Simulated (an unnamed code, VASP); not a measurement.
## Ge in VASP and in the unnamed code

```xyz
8
Lattice="-3.5750 3.4375 3.5750 3.3000 -3.4375 3.3000 3.5750 3.4375 -3.5750" Properties=species:S:1:pos:R:3 pbc="T T T"
Ge    1.0577    4.4545   -1.0577
Ge   -1.1952    1.0170    4.4952
Ge    4.4138   -1.0170    0.8389
Ge    2.3236    2.4204    2.3236
Ge   -1.0577    2.4204    1.0577
Ge    0.9202   -1.0170    2.3797
Ge    2.4611    1.0170   -1.1139
Ge    0.9764    1.0170    0.9764
```

Change from the starting cell: engineering shear strain xz -0.0800, engineering shear strain yz +0.0000.

Alike in both runs: task single point; functional LDA; k mesh 8 × 8 × 8; occupations gaussian, width 0.15 eV; no spin polarisation.

|  | VASP | unnamed code |
| --- | --- | --- |
| version | VASP 6.6.1 | unnamed code |
| potentials or method | VASP PAW LDA potentials, release 64 (Ge_d) | scalar-relativistic, plane waves, PAW |
| plane-wave cutoff (eV) | 520 | 420 |
| valence electrons in the cell | 112 | 112 |

|  | VASP | unnamed code | unnamed code less VASP |
| --- | --- | --- | --- |
| gap on the k mesh at the Fermi level (eV) | none | none | - |
| pressure (GPa) | 0.7 | 0.6 | -0.03 |
| traceless stress, the component that is largest in VASP (GPa) | 5.83 | 5.78 | -0.043 |
| rms of the force components (eV/Å) | 0.360 | 0.355 | -0.0044 |

The unnamed code warns that its potentials were made for another functional, while VASP's fit it. LDA's correlation is that of Perdew and Zunger in VASP and of Perdew and Wang (1992) in the unnamed code. Atom by atom the forces differ by 0.006 eV/Å (rms over components). A gap of «none» marks a metal or a gap that the smearing closes.

Run times:

|  | VASP | unnamed code |
| --- | --- | --- |
| wall time | not given | 30 s |
| run on | 4 cores (one MPI rank each) | 4 threads |
| processor | virtual AMD Turin | Arm Neoverse V1 |
| launch command | `mpirun -np 4 vasp_std > vasp.out` | `dft run input.yaml --threads 4 --pin off --max-ram 8192MiB --backend cpu --events-out ev --progress --plain --runs-dir out` |

Each time is that of a single run on a host shared with other jobs, which can slow it. A run may also have computed things that aren't shown. The unnamed code was a development build. These times show the scale of the cost.
